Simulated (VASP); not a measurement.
The system is Si3B4.

```xyz
7
Lattice="2.5578 -3.2749 0.0000 2.5578 3.2749 0.0000 0.0000 0.0000 5.1664" Properties=species:S:1:pos:R:3 pbc="T T T"
Si    2.5578    0.9293    2.5832
Si    2.5578   -0.9293    2.5832
Si    0.0000    0.0000    2.5832
B     2.5578    1.7721    0.0000
B     2.5578   -1.7721    0.0000
B     0.0000    0.0000    4.4289
B     0.0000    0.0000    0.7376
```

The cell was generated, and may not be a known phase.

```yaml
Program: VASP 6.6.1
Task: relaxation of cell and atoms
Functional: PBE
Potentials_or_basis: VASP PAW PBE potentials, release 64 (Si, B)
Cutoff: 500 eV
k_mesh: 4 × 4 × 3
Occupations: gaussian, width 0.2 eV
Spin: no spin polarisation
```

At the start: pressure 18.2 GPa; volume 12.37 Å³/atom.

**Question.** Where does the relaxation end?

**Answer.** Over 21 steps the energy falls by 555.1 meV/atom and the volume is 12.35 Å³/atom (-0.1 %); space group Cmmm (No. 65, to 0.1 Å) before and after.

The path:
```tsv
step	energy change (eV)	largest force (eV/Å)	pressure (GPa)	volume (Å³)
1	0.0000	9.8256	18.23	86.56
2	-0.9869	2.3350	-8.03	104.19
3	-1.2738	2.1416	-7.51	101.87
4	-1.4748	2.0179	-6.84	100.05
5	-1.9808	1.4684	-1.73	93.30
6	-1.8998	0.5016	3.53	90.25
7	-1.9943	1.2766	-0.75	92.59
8	-1.9978	1.1186	-0.16	92.20
9	-2.4340	1.5770	-3.39	92.61
10	-2.5278	3.0381	-4.22	92.73
11	-2.7539	1.9591	-4.80	92.14
12	-3.1196	0.8792	-5.10	90.58
13	-3.3493	3.4401	-0.45	86.64
14	-3.3611	2.6833	-2.05	87.77
15	-3.5792	2.1563	-0.03	86.29
16	-3.6882	1.7218	2.65	84.72
17	-3.8006	1.0103	1.16	85.56
18	-3.8381	0.7705	0.13	86.37
19	-3.8672	0.5111	-0.43	86.58
20	-3.8817	0.2281	-1.06	86.86
21	-3.8859	0.0324	-0.39	86.45
```

Final structure:
```
Si B
1.0
     1.90123   -4.10378    0.00000
     1.90123    4.10378    0.00000
     0.00000    0.00000    5.53979
Si B
3 4
Direct
  0.33006 0.66994 0.50000
  0.66994 0.33006 0.50000
  0.00000 0.00000 0.50000
  0.19356 0.80644 0.00000
  0.80644 0.19356 0.00000
  0.00000 0.00000 0.85630
  0.00000 0.00000 0.14370
```

Caveat: the k points lie up to 0.46 Å⁻¹ apart in the final cell, too coarse for converged energies and pressures of a metal; the relaxation stopped at a loose force limit of 0.08 eV/Å, so its end isn't a converged minimum.

Time and hardware: the PBE cell relaxation behind this (7 atoms in its input) needed 7.2 min of wall time on one MPI rank of Intel Xeon (Emerald Rapids). Launch command: `mpirun -np 1 vasp_std > vasp.out`. The host was shared with other jobs, which can slow a run.
